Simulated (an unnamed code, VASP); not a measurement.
**Two plane-wave programs on Rb**

INCAR

```
SYSTEM = Rb
PREC = Accurate
ENCUT = 520
EDIFF = 1E-7
ISMEAR = 1
SIGMA = 0.03
LREAL = .False.
LASPH = .True.
NELM = 80
ALGO = Normal
ISIF = 2
LWAVE = .False.
LCHARG = .False.
GGA = CA
NBANDS = 10
```

File KPOINTS:

```
Automatic mesh
0
Gamma
  8 8 8
  0 0 0
```

File POSCAR:

```
Rb
1.0
   -2.6859640533      2.6859640533      2.6859640533
    2.6859640533     -2.6859640533      2.6859640533
    2.6859640533      2.6859640533     -2.6859640533
Rb
1
Direct
    0.0000000000      0.0000000000      0.0000000000
```

Input for the unnamed code:

```yaml
crystal:
  lattice:
    - [-2.6859640533, 2.6859640533, 2.6859640533]
    - [2.6859640533, -2.6859640533, 2.6859640533]
    - [2.6859640533, 2.6859640533, -2.6859640533]
  atoms:
    - { symbol: Rb, position: [0.0, 0.0, 0.0] }
hamiltonian:
  xc: lda
  pseudopotentials:
    kind: paw
    paw:
      Rb: "pseudopotentials/Rb.paw"
basis:
  ecutwfc: 420
  fft_grid_basis: typed
kpoints:
  mp_grid: { grid: [8, 8, 8], shift: [0, 0, 0] }
magnetization:
  spin_polarized: false
scf:
  occupations: { method: methfessel_paxton, width: 0.03 }
  lower_state_search: "off"
output:
  stress: true
```

Alike in both runs: task single point; functional LDA; k mesh 8 × 8 × 8; occupations methfessel-paxton of order 1, width 0.03 eV; no spin polarisation.

```csv
,VASP,unnamed code
version,VASP 6.6.1,unnamed code
potentials or method,"VASP PAW LDA potentials, release 64 (Rb_sv), cutoff 520 eV","plane waves (420 eV) with PAW, scalar-relativistic"
valence electrons in the cell,9,9
```

|  | VASP | unnamed code | unnamed code less VASP |
| --- | --- | --- | --- |
| pressure (GPa) | 0.0 | 0.0 | 0.00 |

LDA's correlation is that of Perdew and Zunger in VASP and of Perdew and Wang (1992) in the unnamed code.

How long it took:

- unnamed code: 0.62 s of wall time on 2 threads of an Arm Neoverse V2, started by `dft run input.yaml --threads 2 --pin off --max-ram 5120MiB --backend cpu --events-out ev --progress --plain --runs-dir out`.

Each time is that of a single run on a shared host, so it is rough. A time includes anything else that the run computed. The unnamed code was a development build. These times show the scale of the cost.
